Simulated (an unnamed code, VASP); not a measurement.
**One calculation of ZnO, two programs**

```xyz
4
Lattice="3.1873 0.0000 0.0000 -1.5937 2.7603 0.0000 0.0000 0.0000 5.1528" Properties=species:S:1:pos:R:3 pbc="T T T"
Zn    0.0000    1.8402    0.0095
Zn    1.5937    0.9201    2.5859
O     0.0000    1.8402    1.9594
O     1.5937    0.9201    4.5358
```

Alike in both runs: functional LDA; k mesh 9 × 9 × 6; occupations gaussian, width 0.02 eV; no spin polarisation.

The unnamed code relaxed the structure, and its values are those at the end. VASP's run is a single point on that final structure, the one shown.

```csv
,VASP,unnamed code
version,VASP 6.6.1,unnamed code
potentials or method,"VASP PAW LDA potentials, release 64 (Zn, O), cutoff 600 eV","scalar-relativistic, plane waves, PAW"
valence electrons in the cell,36,36
```

VASP gave:

```
gap on the k mesh at the Fermi level (eV) : 0.81
least direct gap on the mesh (eV)         : 0.81
pressure (GPa)                            : 0.8
```

Task: Which values does the unnamed code return?

Result: gap on the k mesh at the Fermi level (eV): 0.79; least direct gap on the mesh (eV): 0.79; pressure (GPa): 0.0.

LDA's correlation is that of Perdew and Zunger in VASP and of Perdew and Wang (1992) in the unnamed code.

How long it took:

- unnamed code: 25 s of wall time on 4 threads of an Arm Neoverse N1, started by `dft run input.yaml --threads 4 --pin off --max-ram 12288MiB --backend cpu --events-out ev --progress --plain --runs-dir out`.

Each time is that of a single run on a host shared with other jobs, which can slow it. The unnamed code's time covers its whole relaxation, of 9 steps. The unnamed code was a development build. These times show the scale of the cost.
